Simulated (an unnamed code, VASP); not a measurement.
## P in VASP and in the unnamed code

```
P
1.0
     3.24113    0.00000    0.00000
     0.00000   34.33572    0.00000
     0.00000    0.00000    4.56659
P
4
Direct
  0.00000 0.96948 0.58849
  0.00000 0.03052 0.41151
  0.50000 0.03052 0.08849
  0.50000 0.96948 0.91151
```

Change from the starting cell: equal strain along all axes, cell held, atoms relaxed: -1.5 %.

Alike in both runs: functional r2SCAN; k mesh 8 × 1 × 6; occupations gaussian, width 0.02 eV; no spin polarisation.

The unnamed code relaxed the structure, and its values are those at the end. VASP's run is a single point on that final structure, the one shown.

|  | VASP | unnamed code |
| --- | --- | --- |
| version | VASP 6.6.1 | unnamed code |
| potentials or method | VASP PAW PBE potentials, release 64 (P) | scalar-relativistic, plane waves, PAW |
| plane-wave cutoff (eV) | 520 | 500 |
| valence electrons in the cell | 20 | 20 |

The unnamed code gave:

* gap on the k mesh at the Fermi level (eV): 0.94
* least direct gap on the mesh (eV): 0.94
* rms of the force components (eV/Å): 0.004

Q: What did VASP give for the same quantities?

A: gap on the k mesh at the Fermi level (eV): 0.97; least direct gap on the mesh (eV): 0.97; rms of the force components (eV/Å): 0.062.

VASP's potentials were made for PBE, not for r2SCAN. The unnamed code's warnings: stress scf threshold loose.

Time and hardware:

|  | VASP | unnamed code |
| --- | --- | --- |
| wall time | not given | 89 s |
| run on | 1 core | 1 thread |
| processor | AMD EPYC 7R13 (Zen 3) | Arm Neoverse V2 |
| launch command | `mpirun -np 1 vasp_std > vasp.out` | `dft run input.yaml --threads 1 --pin off --max-ram 2560MiB --backend cpu --events-out ev --progress --plain --runs-dir out` |

Each time is that of a single run on a host shared with other jobs, which can slow it. The unnamed code's time covers its whole relaxation, of 4 steps. The unnamed code was a development build.
